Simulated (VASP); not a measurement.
MoS2: single point with PBEsol+D4

MoS2, a slab with vacuum:

```
S Mo
1.0
     3.15530    0.00000    0.00000
    -1.57765    2.73257    0.00000
     0.00000    0.00000   24.52000
S Mo
2 1
Direct
  0.66667 0.33333 0.31183
  0.66667 0.33333 0.43833
  0.33333 0.66667 0.37505
```

```
Program             : VASP 6.6.1
Task                : single point
Functional          : PBEsol
Dispersion          : D4
Potentials or basis : VASP PAW PBE potentials, release 64 (S, Mo_sv)
Cutoff              : 400 eV
k mesh              : 12 × 12 × 1
Occupations         : gaussian, width 0.04 eV
Spin                : no spin polarisation
```

```
Largest force              : 0.026 eV/Å
Band gap on the k mesh     : 1.75 eV
Dispersion energy per atom : -0.169 eV
```

Forces on the atoms (eV/Å):
```
S    0.000  0.000 -0.014
S    0.000  0.000 -0.011
Mo   0.000  0.000  0.026
```

Levels at points of the mesh, in eV from the valence-band top:
| k point | band 11 | band 12 | band 13 | band 14 | band 15 | band 16 |
| --- | --- | --- | --- | --- | --- | --- |
| (0.00, 0.00, 0.00) | -1.49 | -1.49 | 0.00 | 2.87 | 2.87 | 3.17 |
| (0.50, 0.00, 0.00) | -1.87 | -0.92 | -0.64 | 2.36 | 2.89 | 3.97 |

Run time: 110 s on 1 thread of Intel Xeon 8481C, on a shared host, peak memory 0.28 GiB.

Caveat: the PAW data sets were made with another functional, which shifts forces and pressure a little.
